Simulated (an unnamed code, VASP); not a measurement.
One calculation of Si, two programs

Contents of INCAR:

```
SYSTEM = Si
  ALGO = Normal
  EDIFF = 1E-6
  ENCUT = 520
  GGA = PS
  ISIF = 2
  ISMEAR = 0
  LASPH = .True.
  LCHARG = .False.
  LREAL = .False.
  LWAVE = .False.
  NBANDS = 16
  NELM = 60
  PREC = Accurate
  SIGMA = 0.03
```

File KPOINTS:

```
k-points
0
Gamma
  12 12 12
  0 0 0
```

The input POSCAR:

```
Si
1.0
   -3.4124672615      3.4124672615      1.8185038036
    3.4124672615     -3.4124672615      1.8185038036
    3.4124672615      3.4124672615     -1.8185038036
Si
4
Direct
    0.1787304307      0.1787304307      0.3574608614
    0.8212695693      0.8212695693      0.6425391386
    0.1787304307      0.8212695693      0.0000000000
    0.8212695693      0.1787304307      0.0000000000
```

Input for the unnamed code:

```yaml
crystal:
  lattice:
    - [-3.4124672615, 3.4124672615, 1.8185038036]
    - [3.4124672615, -3.4124672615, 1.8185038036]
    - [3.4124672615, 3.4124672615, -1.8185038036]
  atoms:
    - { symbol: Si, position: [0.1787304307, 0.1787304307, 0.3574608614] }
    - { symbol: Si, position: [0.8212695693, 0.8212695693, 0.6425391386] }
    - { symbol: Si, position: [0.1787304307, 0.8212695693, 0.0] }
    - { symbol: Si, position: [0.8212695693, 0.1787304307, 0.0] }
basis:
  ecutwfc: 420
kpoints:
  mp_grid: { grid: [12, 12, 12] }
hamiltonian:
  xc: pbesol
  pseudopotentials: { kind: paw, paw: { folder: soft_1 } }
scf:
  occupations: { method: gaussian, width: 0.03 }
output:
  forces: true
  stress: true
  eigenvalues: true
```

Alike in both runs: task single point; functional PBEsol; k mesh 12 × 12 × 12; occupations gaussian, width 0.03 eV; no spin polarisation.

```csv
,VASP,unnamed code
version,VASP 6.6.1,unnamed code
potentials or method,"VASP PAW PBE potentials, release 64 (Si)","scalar-relativistic, plane waves, PAW"
plane-wave cutoff (eV),520,420
valence electrons in the cell,16,16
```

|  | VASP | unnamed code | unnamed code less VASP |
| --- | --- | --- | --- |
| gap on the k mesh at the Fermi level (eV) | none | none | - |
| pressure (GPa) | 0.9 | 0.8 | -0.11 |
| traceless stress, the component that is largest in VASP (GPa) | 9.69 | 9.64 | -0.043 |
| rms of the force components (eV/Å) | 0.509 | 0.507 | -0.0020 |

VASP's potentials were made for PBE, not for PBEsol, and the unnamed code warns of the same on its side. Atom by atom the forces differ by 0.002 eV/Å (rms over components). A gap of «none» marks a metal or a gap that the smearing closes.

How long it took:

|  | unnamed code | VASP |
| --- | --- | --- |
| wall time | 12 s | not given |
| run on | 1 thread | 1 core |
| processor | Intel Xeon Platinum 8375C (Ice Lake) | Intel Xeon 8259CL |
| launch command | `dft run input.yaml --threads 1 --pin off --max-ram 2048MiB --backend cpu --events-out ev --progress --plain --runs-dir out` | `mpirun -np 1 vasp_std > vasp.out` |

Each run was timed once on a host shared with other jobs, which can slow it. A time includes anything else that the run computed. The unnamed code was a development build. These times show the scale of the cost.
